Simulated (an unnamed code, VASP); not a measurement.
# YAlSe3 in VASP and in the unnamed code

The input INCAR:

```
SYSTEM = YAlSe3
  PREC = Accurate
  ENCUT = 500
  EDIFF = 1E-6
  ISMEAR = 0
  SIGMA = 0.1
  LREAL = .FALSE.
  LASPH = .TRUE.
  NELM = 120
  ALGO = Normal
  ISIF = 2
  LWAVE = .FALSE.
  LCHARG = .TRUE.
  GGA = PE
  LELF = .TRUE.
  LVHAR = .TRUE.
  NBANDS = 24
  GGA_COMPAT = .FALSE.
```

File KPOINTS:

```
Automatic mesh
0
G
  4 4 4
  0 0 0
```

Contents of POSCAR:

```
YAlSe3
1.0
    4.5904483400      0.0000000000      0.0000000000
    0.0000000000      4.5904483400      0.0000000000
    0.0000000000      0.0000000000      6.9861803400
Y Al Se
1 1 3
Direct
    0.5000000000      0.5000000000      0.0000000000
    0.5000000000      0.5000000000      0.5000000000
    0.5000000000      0.5000000000      0.2765232900
    0.5000000000      0.5000000000      0.7234767100
    0.0000000000      0.0000000000      0.5000000000
```

Input for the unnamed code:

```yaml
crystal:
  lattice:
    - [4.59044834, 0.0, 0.0]
    - [0.0, 4.59044834, 0.0]
    - [0.0, 0.0, 6.98618034]
  atoms:
    - { symbol: "Y", position: [0.5, 0.5, 0.0] }
    - { symbol: Al, position: [0.5, 0.5, 0.5] }
    - { symbol: Se, position: [0.5, 0.5, 0.27652329] }
    - { symbol: Se, position: [0.5, 0.5, 0.72347671] }
    - { symbol: Se, position: [0.0, 0.0, 0.5] }
basis:
  ecutwfc: 420
kpoints:
  mp_grid: { grid: [4, 4, 4] }
hamiltonian:
  xc: pbe
scf:
  occupations: { method: gaussian, width: 0.1 }
  lower_state_search: "off"
output:
  forces: true
  stress: true
  eigenvalues: true
```

Alike in both runs: task single point; functional PBE; k mesh 4 × 4 × 4; occupations gaussian, width 0.1 eV; no spin polarisation.

|  | VASP | unnamed code |
| --- | --- | --- |
| version | VASP 6.6.1 | unnamed code |
| potentials or method | VASP PAW PBE potentials, release 64 (Y_sv, Al, Se) | scalar-relativistic, plane waves, PAW |
| plane-wave cutoff (eV) | 500 | 420 |
| valence electrons in the cell | 32 | 62 |

VASP gave:

| Item | Value |
| --- | --- |
| gap on the k mesh at the Fermi level (eV) | none |
| rms of the force components (eV/Å) | 7.561 |

Task: Which values does the unnamed code return?

Result: gap on the k mesh at the Fermi level (eV): none; rms of the force components (eV/Å): 7.307.

Atom by atom the forces differ by 0.253 eV/Å (rms over components). A gap of «none» marks a metal or a gap that the smearing closes. VASP's potentials hold 32 valence electrons a cell and the unnamed code's 62, so a difference there can come from the potentials and not from the codes.

Run times:

- unnamed code: 6 s of wall time on 1 thread of an Intel Xeon Platinum 8259CL (Skylake/Cascade Lake), started by `dft run input.yaml --threads 1 --pin off --max-ram 2048MiB --backend cpu --events-out ev --progress --plain --runs-dir out`.

Each run was timed once on a host shared with other jobs, which can slow it. A run may also have computed things that aren't shown. The unnamed code was a development build.
